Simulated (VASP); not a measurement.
Set up this calculation in VASP 6.6.1, as the native input.

* Task: single point
* Functional: PBE
* Potentials or basis: VASP PAW PBE potentials, release 64 (Mn_pv, Zn, As)
* Cutoff: 520 eV
* k mesh: 12 × 12 × 6
* Occupations: gaussian, width 0.1 eV
* Spin: no spin polarisation
* Dipole correction: no
* Further INCAR settings: ALGO = Fast; EDIFF = 1e-07; NBANDS = 32

The structure of Mn2ZnAs2 lies in POSCAR:

```
Mn2ZnAs2
1.0
    4.3315035354      0.0000000000      0.0000000000
   -2.1657517677      3.7511920982      0.0000000000
    0.0000000000      0.0000000000      6.9447757042
Mn Zn As
2 1 2
Direct
    0.3333333333      0.6666666667      0.3694400000
    0.6666666667      0.3333333333      0.6305600000
    0.0000000000      0.0000000000      0.0000000000
    0.3333333333      0.6666666667      0.7679300000
    0.6666666667      0.3333333333      0.2320700000
```

The input as run:

INCAR

```
PREC = Accurate ; ENCUT = 520
EDIFF = 1E-7 ; ISMEAR = 0
SIGMA = 0.1 ; LREAL = F
LASPH = T ; NELM = 60
ALGO = Fast ; ISIF = 2
LWAVE = F ; LCHARG = F
GGA = PE ; NBANDS = 32
```

KPOINTS

```
regular mesh
0
Gamma
  12 12 6
```

Potentials or basis: VASP PAW PBE potentials, release 64 (Mn_pv, Zn, As).

Run with:

```sh
$ cat potpaw_PBE.64/Mn_pv/POTCAR potpaw_PBE.64/Zn/POTCAR potpaw_PBE.64/As/POTCAR > POTCAR
$ mpirun -np 1 vasp_std > vasp.out
```

It gave:

The pressure is -18.9 GPa, the largest force is 2.050 eV/Å and the band gap on the k mesh is zero (bands 24 and 25 overlap by 0.19 eV).

Caveat: the cell stands under tension; the run has no spin polarisation; forces of over 1 eV/Å act on the atoms, so gaps and moduli don't describe the material at rest.

Wall time 6 min on 1 thread of Intel Xeon 8481C, with other jobs on the host, peak memory 0.49 GiB.
